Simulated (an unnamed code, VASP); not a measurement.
YN: VASP beside the unnamed code

INCAR

```
SYSTEM = YN
PREC = Accurate ; ENCUT = 600
EDIFF = 1E-6 ; ISMEAR = 0
SIGMA = 0.01 ; LREAL = .FALSE.
LASPH = .TRUE. ; NELM = 120
ALGO = Normal ; ISIF = 2
LWAVE = .FALSE. ; LCHARG = .FALSE.
GGA = PE ; NBANDS = 15
GGA_COMPAT = .FALSE.
```

The input KPOINTS:

```
regular mesh
0
G
  6 6 6
  0 0 0
```

File POSCAR:

```
YN
1.0
    0.0000000000      2.6479930000      2.6479930000
    2.6479930000      0.0000000000      2.6479930000
    2.6479930000      2.6479930000      0.0000000000
Y N
1 1
Direct
    0.0000000000      0.0000000000      0.0000000000
    0.7500000000      0.7500000000      0.7500000000
```

Input for the unnamed code:

```yaml
crystal:
  lattice:
    - [0.0, 2.647993, 2.647993]
    - [2.647993, 0.0, 2.647993]
    - [2.647993, 2.647993, 0.0]
  atoms:
    - { symbol: "Y", position: [0.0, 0.0, 0.0] }
    - { symbol: "N", position: [0.75, 0.75, 0.75] }
basis:
  ecutwfc: 460
kpoints:
  mp_grid: { grid: [6, 6, 6] }
hamiltonian:
  xc: pbe
scf:
  occupations: { method: fixed }
output:
  forces: true
  stress: true
  eigenvalues: true
```

Alike in both runs: task single point; functional PBE; k mesh 6 × 6 × 6; no spin polarisation.

```csv
,VASP,unnamed code
version,VASP 6.6.1,unnamed code
potentials or method,"VASP PAW PBE potentials, release 64 (Y_sv, N), cutoff 600 eV","scalar-relativistic, plane waves, PAW"
occupations,"gaussian, width 0.01 eV",fixed
valence electrons in the cell,16,16
```

```tsv
	VASP	unnamed code	unnamed code less VASP
gap on the k mesh at the Fermi level (eV)	2.03	2.04	+0.014
least direct gap on the mesh (eV)	2.23	2.23	+0.003
pressure (GPa)	-1.3	-1.1	+0.23
```

Cost of the runs:

|  | VASP | unnamed code |
| --- | --- | --- |
| wall time | not given | 1.8 s |
| run on | 1 core | 1 thread |
| processor | Intel Xeon 6975P-C | not recorded |
| launch command | `mpirun -np 1 vasp_std > vasp.out` | `dft run input.yaml --threads 1 --pin off --max-ram 1331MiB --backend cpu --events-out ev --progress --plain --runs-dir out` |

Each time is that of a single run on a shared host, so it is rough. A run may also have computed things that aren't shown. The unnamed code was a development build. These times show the scale of the cost.
